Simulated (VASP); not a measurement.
# SiC in VASP: single point with PBE+D3(BJ)

Aim: the single point of SiC with PBE+D3(BJ).

Program: VASP 6.6.1. These are calculated values, not measurements. Logs are shortened: lines on timing, memory, paths and dates and some standing lists are left out, and cuts for length are marked.

### Step 1. The cell of the first run

The cell holds a slab with vacuum, 2 atoms: a = 3.091 Å, b = 3.091 Å, c = 21.991 Å, α = 90.00°, β = 90.00°, γ = 120.00°.

### Step 2. Single point, PBE+D3(BJ)

The input, INCAR:

```
SYSTEM = SiC
  PREC = Accurate
  ENCUT = 520
  EDIFF = 1E-6
  ISMEAR = 0
  SIGMA = 0.04
  LREAL = .FALSE.
  LASPH = .TRUE.
  NELM = 120
  ALGO = Normal
  ISIF = 2
  LWAVE = .FALSE.
  LCHARG = .FALSE.
  LDIPOL = .TRUE.
  IDIPOL = 3
  DIPOL = 0.5 0.5 0.686
  GGA = PE
  IVDW = 12
  NBANDS = 11
  GGA_COMPAT = .FALSE.
  NELMDL = -8
```

The input, KPOINTS:

```
regular mesh
0
G
  12 12 1
  0 0 0
```

The input, POSCAR:

```
SiC
1.0
    3.0912745964      0.0000000000      0.0000000000
   -1.5456372982      2.6771223306      0.0000000000
    0.0000000000      0.0000000000     21.9906306631
Si C
1 1
Direct
    0.3333333333      0.6666666667      0.6839607720
    0.0000000000      1.0000000000      0.6885697253
```

Potentials or basis: VASP PAW PBE potentials, release 64 (Si, C).

Run with:

```sh
$ cat potpaw_PBE.64/Si/POTCAR potpaw_PBE.64/C/POTCAR > POTCAR
$ mpirun -np 1 vasp_std > vasp.out
```

OUTCAR:

```text
SYSTEM = SiC
   PREC = Accurate
   ENCUT = 520
   EDIFF = 1E-6
   ISMEAR = 0
   LREAL = .FALSE.
   LASPH = .TRUE.
   NELM = 120
   ISIF = 2
   GGA = PE
   IVDW = 12
   NELMDL = -8
 IVDW          = 12

 ion  position               nearest neighbor table
   1  0.333  0.667  0.684-   2 1.79   2 1.79   2 1.79
   2  0.000  0.000  0.689-   1 1.79   1 1.79   1 1.79

  LATTYP: Found a hexagonal cell.
 ALAT       =     3.0912745964
 C/A-ratio  =     7.1137745863

  Lattice vectors:

 A1 = (   3.0912745964,   0.0000000000,   0.0000000000)
 A2 = (  -1.5456372982,   2.6771223306,   0.0000000000)
 A3 = (   0.0000000000,   0.0000000000,  21.9906306631)

Analysis of symmetry for initial positions (statically):
=====================================================================
 Subroutine PRICEL returns:
 Original cell was already a primitive cell.

 Routine SETGRP: Setting up the symmetry group for a
 hexagonal supercell.

 Subroutine GETGRP returns: Found  6 space group operations
 (whereof  6 operations were pure point group operations)
 out of a pool of 24 trial point group operations.

The static configuration has the point symmetry C_3v.

Analysis of symmetry for dynamics (positions and initial velocities):
=====================================================================
 Subroutine PRICEL returns:
 Original cell was already a primitive cell.

 Routine SETGRP: Setting up the symmetry group for a
 hexagonal supercell.

 Subroutine GETGRP returns: Found  6 space group operations
 (whereof  6 operations were pure point group operations)
 out of a pool of 24 trial point group operations.

The dynamic configuration has the point symmetry C_3v.

 Subroutine INISYM returns: Found  6 space group operations
 (whereof  6 operations are pure point group operations),
 and found     1 'primitive' translations

----------------------------------------------------------------------------------------

                                     Primitive cell

  volume of cell :     181.9883

  direct lattice vectors                    reciprocal lattice vectors
     3.091274596  0.000000000  0.000000000     0.323491158  0.186767707  0.000000000
    -1.545637298  2.677122331  0.000000000     0.000000000  0.373535415  0.000000000
     0.000000000  0.000000000 21.990630663     0.000000000  0.000000000  0.045473912

  length of vectors
     3.091274596  3.091274596 21.990630663     0.373535415  0.373535415  0.045473912

  position of ions in fractional coordinates (direct lattice)
     0.333333333  0.666666667  0.683960772
     0.000000000  0.000000000  0.688569725

  ion indices of the primitive-cell ions
   primitive index   ion index
                 1           1
                 2           2

----------------------------------------------------------------------------------------

 KPOINTS: regular mesh

Automatic generation of k-mesh.
 Grid dimensions read from file:
 generate k-points for:   12   12    1

 Generating k-lattice:

  Cartesian coordinates                     Fractional coordinates (reciprocal lattice)
     0.026957597  0.015563976  0.000000000     0.083333333 -0.000000000  0.000000000
     0.000000000  0.031127951  0.000000000     0.000000000  0.083333333  0.000000000
     0.000000000  0.000000000  0.045473912     0.000000000  0.000000000  1.000000000

  Length of vectors
     0.031127951  0.031127951  0.045473912

  Shift w.r.t. Gamma in fractional coordinates (k-lattice)
     0.000000000  0.000000000  0.000000000

 Subroutine IBZKPT returns following result:
 ===========================================

 Found     19 irreducible k-points:

 Following reciprocal coordinates:
            Coordinates               Weight
  0.000000  0.000000  0.000000      1.000000
  0.083333 -0.000000  0.000000      6.000000
  0.166667 -0.000000  0.000000      6.000000
  0.250000 -0.000000  0.000000      6.000000
  0.333333  0.000000  0.000000      6.000000
  0.416667  0.000000  0.000000      6.000000
[... 11 lines left out ...]
  0.333333  0.250000  0.000000     12.000000
  0.333333  0.333333  0.000000      2.000000
   k-points           NKPTS =     19   k-points in BZ     NKDIM =     19   number of bands    NBANDS=     11
   number of dos      NEDOS =    301   number of ions     NIONS =      2
   total plane-waves  NPLWV =  96768
   dimension x,y,z NGX =    24 NGY =   24 NGZ =  168
   dimension x,y,z NGXF=    48 NGYF=   48 NGZF=  336
   ions per type =               1   1
   NGX,Y,Z   is equivalent  to a cutoff of  12.91, 12.91, 12.70 a.u.
   NGXF,Y,Z  is equivalent  to a cutoff of  25.81, 25.81, 25.40 a.u.
 SYSTEM =  SiC
   PREC   = accura    normal or accurate (medium, high low for compatibility)
   ISTART =      0    job   : 0-new  1-cont  2-samecut
   ICHARG =      2    charge: 1-file 2-atom 10-const
   ISPIN  =      1    spin polarized calculation?
   LNONCOLLINEAR =      F non collinear calculations
   LSORBIT =      F    spin-orbit coupling
   LASPH  =      T    aspherical Exc in radial PAW
   ENCUT  =  520.0 eV  38.22 Ry    6.18 a.u.   5.75  5.75 40.89*2*pi/ulx,y,z
   NELM   =    120;   NELMIN=  2; NELMDL= -8     # of ELM steps
   EDIFF  = 0.1E-05   stopping-criterion for ELM
   LREAL  =      F    real-space projection
   EDIFFG = 0.1E-04   stopping-criterion for IOM
   NSW    =      0    number of steps for IOM
   IBRION =     -1    ionic relax: 0-MD 1-quasi-New 2-CG
   NFREE  =      0    steps in history (QN), initial steepest desc. (CG)
   ISIF   =      2    stress and relaxation
   ISYM   =      2    0-nonsym 1-usesym 2-fastsym
   POTIM  = 0.5000    time-step for ionic-motion
   TEBEG  =    0.0;   TEEND  =   0.0 temperature during run
   PSTRESS=    0.0 pullay stress
   NELECT =       8.0000    total number of electrons
   NUPDOWN=      -1.0000    fix difference up-down
   EMIN   =  10.00;   EMAX   =-10.00  energy-range for DOS
   EFERMI =   0.00;   METHOD = LEGACY
   ISMEAR =     0;   SIGMA  =   0.04  broadening in eV -4-tet -1-fermi 0-gaus
   EFERMI_NEDOS =   21; number of points for ismear=-14 and -15
   IALGO  =     38    algorithm
   IMIX   =      4    mixing-type and parameters
     AMIX     =   0.40;   BMIX     =  1.00
     AMIX_MAG =   1.60;   BMIX_MAG =  1.00
  volume/ion in A,a.u.               =      90.99       614.06
  Fermi-wavevector in a.u.,A,eV,Ry     =   0.577773  1.091832  4.541914  0.333821
  Thomas-Fermi vector in A             =   1.620811
   LORBIT       =      0    0 simple, 1 ext, 2 COOP (PROOUT), +10 PAW based schemes
   GGA     = PE    functional components
   LHFCALC =     F    Hartree Fock is set to
   AEXX    =    0.0000 exact exchange contribution
   IVDW    =    12    specifies the selected vdW correction
   LEPSILON=     F    determine dielectric tensor
   LRPA    =     F    only Hartree local field effects (RPA)
 non-spin polarized calculation
 Gauss-broadening in eV      SIGMA  =   0.04
  energy-cutoff  :      520.00
  volume of cell :      181.99
 maximum number of plane-waves:      4920
 NGX is ok and might be reduce to    24
   NGX = 11   NGY = 11   NGZ = 81

 dipolmoment           0.000000      0.000000     -0.000001 electrons x Angstroem

 number of electron       8.0000000 magnetization

 dipolmoment           0.000000      0.000000      0.023264 electrons x Angstroem

 Free energy of the ion-electron system (eV)
  ---------------------------------------------------
  ext. energy  EPLUGINS =         0.00000000
  ---------------------------------------------------
  free energy    TOTEN  =       -14.02467962 eV

  energy without entropy =      -14.02467962  energy(sigma->0) =      -14.02467962

 E-fermi :  -3.3268     XC(G=0):  -1.9876

 val. band max:       -3.5311068579   @ k =   0.3333   0.3333   0.0000
 cond. band min:      -1.0636632644   @ k =   0.5000  -0.0000   0.0000
 fundamental gap:      2.4674435935
 Fermi energy:        -3.3267602057

 k-point     1 :       0.0000    0.0000    0.0000
  band No.  band energies     occupation
      1     -17.2250      2.00000
      2      -7.3180      2.00000
      3      -4.8270      2.00000
      4      -4.8270      2.00000
      5      -0.5577      0.00000
      6       1.1835      0.00000
      7       1.5231      0.00000
      8       2.1480      0.00000
      9       2.3638      0.00000
     10       3.3729      0.00000
     11       3.9480      0.00000

 k-point     2 :       0.0833   -0.0000    0.0000
  band No.  band energies     occupation
      1     -17.1104      2.00000
      2      -7.1981      2.00000
      3      -5.3302      2.00000
      4      -4.9630      2.00000
      5      -0.3742      0.00000
      6       1.3269      0.00000
      7       1.6645      0.00000
      8       2.3084      0.00000
      9       2.4987      0.00000
     10       3.4626      0.00000
     11       3.8540      0.00000

 k-point     3 :       0.1667   -0.0000    0.0000
  band No.  band energies     occupation
      1     -16.7706      2.00000
      2      -6.8447      2.00000
      3      -6.5334      2.00000
      4      -5.2998      2.00000
      5       0.0488      0.00000
      6       1.7194      0.00000
      7       2.0665      0.00000
      8       2.5122      0.00000
      9       2.8492      0.00000
     10       3.2227      0.00000
     11       3.9699      0.00000

 k-point     4 :       0.2500   -0.0000    0.0000
  band No.  band energies     occupation
      1     -16.2195      2.00000
      2      -8.0174      2.00000
      3      -6.2630      2.00000
      4      -5.6981      2.00000
      5       0.4758      0.00000
      6       1.8924      0.00000
      7       2.3132      0.00000
      8       2.7366      0.00000
      9       3.0670      0.00000
     10       3.7772      0.00000
     11       3.9698      0.00000

 k-point     5 :       0.3333    0.0000    0.0000
  band No.  band energies     occupation
      1     -15.4933      2.00000
      2      -9.5087      2.00000
      3      -6.0453      2.00000
      4      -5.5027      2.00000
      5       0.4298      0.00000
      6       0.9909      0.00000
      7       2.6108      0.00000
      8       3.6018      0.00000
      9       3.9209      0.00000
     10       4.7413      0.00000
     11       4.8280      0.00000
[... 141 lines left out ...]
 k-point    16 :       0.4167    0.1667    0.0000
  band No.  band energies     occupation
      1     -14.0347      2.00000
      2     -11.1309      2.00000
      3      -7.7783      2.00000
      4      -3.9636      2.00000
      5      -0.9723      0.00000
      6       2.1032      0.00000
      7       4.4892      0.00000
      8       4.9236      0.00000
      9       6.0196      0.00000
     10       6.8546      0.00000
     11       7.0260      0.00000

 k-point    17 :       0.2500    0.2500    0.0000
  band No.  band energies     occupation
      1     -14.4905      2.00000
      2     -10.2055      2.00000
      3      -8.1681      2.00000
      4      -4.4369      2.00000
      5      -0.2079      0.00000
      6       2.8702      0.00000
      7       3.7431      0.00000
      8       4.5557      0.00000
      9       5.1910      0.00000
     10       5.5956      0.00000
     11       5.8674      0.00000

 k-point    18 :       0.3333    0.2500    0.0000
  band No.  band energies     occupation
      1     -13.9060      2.00000
      2     -10.7814      2.00000
      3      -8.6840      2.00000
      4      -3.8022      2.00000
      5      -0.8625      0.00000
      6       3.2274      0.00000
      7       3.7169      0.00000
      8       4.9864      0.00000
      9       6.3432      0.00000
     10       6.9084      0.00000
     11       6.9762      0.00000

 k-point    19 :       0.3333    0.3333    0.0000
  band No.  band energies     occupation
      1     -13.6745      2.00000
      2     -10.7721      2.00000
      3      -9.1722      2.00000
      4      -3.5311      2.00000
      5      -1.0372      0.00000
      6       3.2403      0.00000
      7       3.8220      0.00000
      8       5.4324      0.00000
      9       6.8385      0.00000
     10       7.9333      0.00000
     11       7.9729      0.00000

------------------------ aborting loop because EDIFF is reached ----------------------------------------

 vacuum level on the upper side and lower side of the slab       (xc-potential included)         0.240        -0.257

 Edisp (eV)   -0.24409

 E8    (eV) :    -0.0968

  FORCE on cell =-STRESS in cart. coord.  units (eV):
  Direction    XX          YY          ZZ          XY          YZ          ZX
  --------------------------------------------------------------------------------------
  -------------------------------------------------------------------------------------
  Total      -0.05834    -0.05834    -0.06394     0.00000     0.00000     0.00000
  in kB      -0.51360    -0.51360    -0.56293     0.00000     0.00000     0.00000
  external pressure =       -0.53 kB  Pullay stress =        0.00 kB

 VOLUME and BASIS-vectors are now :
 -----------------------------------------------------------------------------
  energy-cutoff  :      520.00
  volume of cell :      181.99
      direct lattice vectors                 reciprocal lattice vectors
     3.091274596  0.000000000  0.000000000     0.323491158  0.186767707  0.000000000
    -1.545637298  2.677122331  0.000000000     0.000000000  0.373535415  0.000000000
     0.000000000  0.000000000 21.990630663     0.000000000  0.000000000  0.045473912

 POSITION                                       TOTAL-FORCE (eV/Angst)
 -----------------------------------------------------------------------------------
     -0.00000      1.78475     15.04073         0.000000      0.000000      0.567660
      0.00000      0.00000     15.14208        -0.000000     -0.000000     -0.567660
 -----------------------------------------------------------------------------------
    total drift:                                0.000000     -0.000000     -0.000033

  FREE ENERGIE OF THE ION-ELECTRON SYSTEM (eV)
  ---------------------------------------------------
  free  energy   TOTEN  =       -14.2687744613 eV

  energy  without entropy=      -14.2687744613  energy(sigma->0) =      -14.26877446

 vacuum level on the upper side and lower side of the slab         1.749         1.240
```

Run time: 1.9 min. Hardware: 1 thread of AMD EPYC 7R43 (Zen 3), shared host; peak memory 0.27 GiB.

What came out:

| Item | Value |
| --- | --- |
| Free energy | -14.2688 eV |
| Largest force | 0.568 eV/Å |
| Band gap on the k mesh | 2.47 eV (least direct gap 2.49 eV) |
| Dispersion energy per atom | -0.122 eV |

Forces on the atoms (eV/Å):
```
Si   0.000  0.000  0.568
C    0.000  0.000 -0.568
```
